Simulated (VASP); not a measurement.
Set up this calculation in VASP 6.6.1, as the native input.

```
Task                   : single point
Functional             : BLYP
Dispersion             : D3(BJ)
Potentials or basis    : VASP PAW PBE potentials, release 64 (Si, O)
Cutoff                 : 600 eV
k mesh                 : 4 × 6 × 6
Occupations            : fermi-dirac, width 0.05 eV
Spin                   : no spin polarisation
Dipole correction      : no
Further INCAR settings : ALGO = Normal; EDIFF = 1e-06; NBANDS = 44
```

The structure of SiO2 lies in POSCAR:

```
SiO2
1.0
    8.2388629106      0.0000000000      0.0000000000
    0.0000000000      4.3758003412      2.4501329410
    0.0000000000     -4.3758003412      2.4501329410
Si O
4 8
Direct
    0.0628327526      0.6589675424      0.3318520378
    0.5628327526      0.3318520378      0.6589675424
    0.4371672474      0.6589675424      0.3318520378
    0.9371672474      0.3318520378      0.6589675424
    0.9495550901      0.9636919035      0.5430646491
    0.5000000000      0.3777194871      0.3777194871
    0.0504449099      0.5430646491      0.9636919035
    0.7500000000      0.4445609441      0.7508428264
    0.4495550901      0.5430646491      0.9636919035
    0.2500000000      0.7508428264      0.4445609441
    0.5504449099      0.9636919035      0.5430646491
    0.0000000000      0.3777194871      0.3777194871
```

These files were run (other wordings do the same):

INCAR

```
  AGGAC = 1.0
  AGGAX = 1.0
  ALDAC = 0.0
  ALDAX = 1.0
  ALGO = Normal
  EDIFF = 1E-6
  ENCUT = 600
  GGA = B5
  GGA_COMPAT = False
  ISIF = 2
  ISMEAR = -1
  IVDW = 12
  LASPH = True
  LCHARG = False
  LREAL = False
  LWAVE = False
  NBANDS = 44
  NELM = 120
  PREC = Accurate
  SIGMA = 0.05
  VDW_A1 = 0.4298
  VDW_A2 = 4.2359
  VDW_S6 = 1.0
  VDW_S8 = 2.6996
```

KPOINTS

```
k-points
0
Gamma
  4 6 6
```

Potentials or basis: VASP PAW PBE potentials, release 64 (Si, O).

The run is started by

```sh
$ cat potpaw_PBE.64/Si/POTCAR potpaw_PBE.64/O/POTCAR > POTCAR
$ mpirun -np 1 vasp_std > vasp.out
```

Results of the run:

```
Pressure                   : 0.5 GPa
Largest force              : 0.054 eV/Å
Band gap on the k mesh     : 5.83 eV
Dispersion energy per atom : -0.237 eV
```

Caveat: the PAW data sets were made with another functional, which shifts forces and pressure a little.

Wall time 15 min on 1 thread of Oxide Virtual Turin-like Processor (shared host), peak memory 0.45 GiB.
